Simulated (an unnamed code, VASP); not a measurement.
**Two plane-wave programs on WS2**

```
W S
1.0
     3.11473    0.00000    0.00000
    -1.55736    2.69743    0.00000
     0.00000    0.00000   11.77225
W S
2 4
Direct
  0.33333 0.66667 0.25000
  0.66667 0.33333 0.75000
  0.31589 0.65794 0.61995
  0.64922 0.32461 0.11995
  0.31589 0.65794 0.88704
  0.64922 0.32461 0.38704
```

Change from the starting cell: all S atoms moved +0.062 Å, as atom 3 towards its neighbour atom 2 (W) at 2.389 Å.

Alike in both runs: task single point; functional PBEsol; dispersion D3(BJ); k mesh 12 × 12 × 4; occupations gaussian, width 0.05 eV; no spin polarisation.

|  | VASP | unnamed code |
| --- | --- | --- |
| version | VASP 6.6.1 | unnamed code |
| potentials or method | VASP PAW PBE potentials, release 64 (W_sv, S) | scalar-relativistic, plane waves, PAW |
| plane-wave cutoff (eV) | 520 | 420 |
| valence electrons in the cell | 52 | 52 |

VASP gave:

```
gap on the k mesh at the Fermi level (eV)                     : 0.65
least direct gap on the mesh (eV)                             : 1.93
pressure (GPa)                                                : 0.5
traceless stress, the component that is largest in VASP (GPa) : -0.31
rms of the force components (eV/Å)                            : 0.720
```

Question: Which values does the unnamed code return?

Answer: gap on the k mesh at the Fermi level (eV): 0.63; least direct gap on the mesh (eV): 1.92; pressure (GPa): 0.4; traceless stress, the component that is largest in VASP (GPa): -0.31; rms of the force components (eV/Å): 0.718.

VASP's potentials were made for PBE, not for PBEsol. Atom by atom the forces differ by 0.009 eV/Å (rms over components).

Spin-orbit coupling is off throughout.

How long it took:

|  | VASP | unnamed code |
| --- | --- | --- |
| wall time | not given | 35 s |
| run on | 1 core | 1 thread |
| processor | Intel Xeon 8259CL | Intel Xeon Platinum 8259CL (Skylake/Cascade Lake) |
| launch command | `mpirun -np 1 vasp_std > vasp.out` | `dft run input.yaml --threads 1 --pin off --max-ram 2560MiB --backend cpu --events-out ev --progress --plain --runs-dir out` |

Each time is that of a single run on a shared host, so it is rough. A time includes anything else that the run computed. The unnamed code was a development build.
